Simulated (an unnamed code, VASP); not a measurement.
SnS2: VASP beside the unnamed code

Contents of INCAR:

```
SYSTEM = SnS2
PREC     = Accurate       ! precision mode
ENCUT    = 400            ! plane-wave cutoff, eV
EDIFF    = 1E-6           ! SCF threshold, eV
ISMEAR   = 0              ! smearing method
SIGMA    = 0.02           ! smearing width, eV
LREAL    = .FALSE.        ! projectors in reciprocal space
LASPH    = .TRUE.         ! aspherical terms in the spheres
NELM     = 120            ! most SCF steps
ALGO     = Normal         ! electronic algorithm
ISIF     = 2              ! what is computed and relaxed
LWAVE    = .FALSE.        ! write WAVECAR
LCHARG   = .FALSE.        ! write CHGCAR
LDIPOL   = .TRUE.       
IDIPOL   = 3            
DIPOL    = 0.5 0.5 0.500
GGA      = PE             ! functional
IVDW     = 12             ! dispersion correction
NBANDS   = 20             ! bands
GGA_COMPAT= .FALSE.      
NELMDL   = -8
```

Contents of KPOINTS:

```
regular mesh
0
G
  9 9 1
  0 0 0
```

The input POSCAR:

```
SnS2
1.0
    3.8850000000      0.0000000000      0.0000000000
   -1.9425000000      3.3645086937      0.0000000000
    0.0000000000      0.0000000000     31.9155374534
S Sn
2 1
Direct
    0.0000000000      0.0000000000      0.4559292463
    0.6666666667      0.3333333333      0.5440994676
    0.3333333333      0.6666666667      0.5000146862
```

Input for the unnamed code:

```yaml
crystal:
  lattice:
    - [3.885, 0.0, 0.0]
    - [-1.9425, 3.3645086937, 0.0]
    - [0.0, 0.0, 31.9155374534]
  atoms:
    - { symbol: S, position: [0.0, 0.0, 0.4559292463] }
    - { symbol: Sn, position: [0.3333333333, 0.6666666667, 0.5000146862] }
    - { symbol: S, position: [0.6666666667, 0.3333333333, 0.5440994676] }
  periodic: [true, true, false]
basis:
  ecutwfc: 420
kpoints:
  mp_grid: { grid: [9, 9, 1] }
hamiltonian:
  xc: pbe
  dispersion: d3bj
scf:
  occupations: { method: gaussian, width: 0.02 }
output:
  forces: true
  stress: true
  eigenvalues: true
```

Alike in both runs: task single point; functional PBE; dispersion D3(BJ); k mesh 9 × 9 × 1; occupations gaussian, width 0.02 eV; no spin polarisation.

|  | VASP | unnamed code |
| --- | --- | --- |
| version | VASP 6.6.1 | unnamed code |
| potentials or method | VASP PAW PBE potentials, release 64 (S, Sn_d), cutoff 400 eV | scalar-relativistic, plane waves, PAW |
| valence electrons in the cell | 26 | 26 |

The unnamed code gave:

```
gap on the k mesh at the Fermi level (eV) : 1.54
least direct gap on the mesh (eV)         : 1.73
rms of the force components (eV/Å)        : 0.007
```

**Question.** Which values does VASP return?

**Answer.** gap on the k mesh at the Fermi level (eV): 1.55; least direct gap on the mesh (eV): 1.74; rms of the force components (eV/Å): 0.007.

The unnamed code's warnings: structure snapped to symmetry.

Cost of the runs:

|  | VASP | unnamed code |
| --- | --- | --- |
| wall time | not given | 6 s |
| run on | 1 core | 1 thread |
| processor | Intel Xeon Platinum 8259CL (Skylake/Cascade Lake) | Intel Xeon Platinum 8488C (Sapphire Rapids) |
| launch command | `mpirun -np 1 vasp_std > vasp.out` | `dft run input.yaml --threads 1 --pin off --max-ram 3072MiB --backend cpu --events-out ev --progress --plain --runs-dir out` |

Each time is that of a single run on a shared host, so it is rough. A time includes anything else that the run computed. The unnamed code was a development build. These times show the scale of the cost.
